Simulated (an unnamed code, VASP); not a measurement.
One calculation of Ti2O, two programs

```
Ti O
1.0
     2.95169    0.00000    0.00000
    -1.47585    2.55624    0.00000
     0.00000    0.00000    4.81295
Ti O
2 1
Direct
  0.66667 0.33333 0.26888
  0.33333 0.66667 0.73112
  0.00000 0.00000 0.00000
```

Alike in both runs: functional r2SCAN; k mesh 18 × 18 × 10; occupations gaussian, width 0.1 eV; no spin polarisation.

The unnamed code relaxed the structure, and its values are those at the end. VASP's run is a single point on that final structure, the one shown.

|  | VASP | unnamed code |
| --- | --- | --- |
| version | VASP 6.6.1 | unnamed code |
| potentials or method | VASP PAW PBE potentials, release 64 (Ti_sv, O) | scalar-relativistic, plane waves, PAW |
| plane-wave cutoff (eV) | 520 | 500 |
| valence electrons in the cell | 30 | 30 |

The unnamed code gave:

- gap on the k mesh at the Fermi level (eV): none
- pressure (GPa): 0.0
- rms of the force components (eV/Å): 0.000

Task: What did VASP give for the same quantities?

Result: gap on the k mesh at the Fermi level (eV): none; pressure (GPa): 1.0; rms of the force components (eV/Å): 0.030.

VASP's potentials were made for PBE, not for r2SCAN. A gap of «none» marks a metal or a gap that the smearing closes.

Cost of the runs:

|  | unnamed code | VASP |
| --- | --- | --- |
| wall time | 5.6 min | not given |
| run on | 1 thread | 1 core |
| processor | Intel Xeon at 2.5 GHz (Skylake/Cascade Lake) | virtual AMD Turin |
| launch command | `dft run input.yaml --threads 1 --pin off --max-ram 2560MiB --backend cpu --events-out ev --progress --plain --runs-dir out` | `mpirun -np 1 vasp_std > vasp.out` |

Each run was timed once on a host shared with other jobs, which can slow it. The unnamed code's time covers its whole relaxation, of 6 steps. The unnamed code was a development build. These times show the scale of the cost.
